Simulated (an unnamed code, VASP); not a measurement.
# Cd: VASP beside the unnamed code

File INCAR:

```
SYSTEM = Cd
  PREC = Accurate
  ENCUT = 520
  EDIFF = 1E-7
  ISMEAR = -1
  SIGMA = 0.05
  LREAL = .FALSE.
  LASPH = .TRUE.
  NELM = 100
  ALGO = Normal
  ISIF = 2
  LWAVE = .FALSE.
  LCHARG = .FALSE.
  GGA = PE
  NBANDS = 19
```

File KPOINTS:

```
Automatic mesh
0
G
  14 14 7
  0 0 0
```

POSCAR

```
Cd
1.0
    3.0372966056      0.0000000000      0.0000000000
   -1.5186483028      2.6303760192      0.0000000000
    0.0000000000      0.0000000000      5.7278279719
Cd
2
Direct
    0.3333333333      0.6666666667      0.2500000000
    0.6666666667      0.3333333333      0.7500000000
```

Input for the unnamed code:

```yaml
crystal:
  lattice:
    - [3.0372966056, 0.0, 0.0]
    - [-1.5186483028, 2.6303760192, 0.0]
    - [0.0, 0.0, 5.7278279719]
  atoms:
    - { symbol: Cd, position: [0.3333333333, 0.6666666667, 0.25] }
    - { symbol: Cd, position: [0.6666666667, 0.3333333333, 0.75] }
kpoints:
  mp_grid: { grid: [14, 14, 7] }
  band_path:
    path:
      - [0.0, 0.0, 0.0]
      - [0.5, 0.0, 0.0]
      - [0.3333333333, 0.3333333333, 0.0]
      - [0.0, 0.0, 0.0]
      - [0.0, 0.0, 0.5]
      - [0.5, 0.0, 0.5]
      - [0.3333333333, 0.3333333333, 0.5]
      - [0.0, 0.0, 0.5]
      - [0.5, 0.0, 0.5]
    npoints: 5
scf:
  occupations: { method: fermi_dirac, width: 0.05 }
hamiltonian:
  xc: pbe
  pseudopotentials: { kind: all_electron, lapw: { basis_error: 0.00025 } }
output:
  forces: true
  stress: true
  eigenvalues: true
```

Change from the starting cell: volume scaled by 1.06.

Alike in both runs: task single point; functional PBE; k mesh 14 × 14 × 7; occupations fermi-dirac, width 0.05 eV; no spin polarisation.

|  | VASP | unnamed code |
| --- | --- | --- |
| version | VASP 6.6.1 | unnamed code |
| potentials or method | VASP PAW PBE potentials, release 64 (Cd), cutoff 520 eV | all-electron LAPW, scalar-relativistic |

|  | VASP | unnamed code | unnamed code less VASP |
| --- | --- | --- | --- |
| pressure (GPa) | 0.2 | 0.0 | -0.27 |
| traceless stress, the component that is largest in VASP (GPa) | -0.17 | -0.05 | +0.120 |

The unnamed code ran all-electron here, and VASP with PAW potentials.

Run times:

- unnamed code: 31 s of wall time on 1 thread of an Arm Neoverse V1, started by `dft run input.yaml --threads 1 --pin off --max-ram 3072MiB --backend cpu --events-out ev --progress --plain --runs-dir out`.

Each run was timed once on a shared host, so it is rough. A run may also have computed things that aren't shown. The unnamed code was a development build.
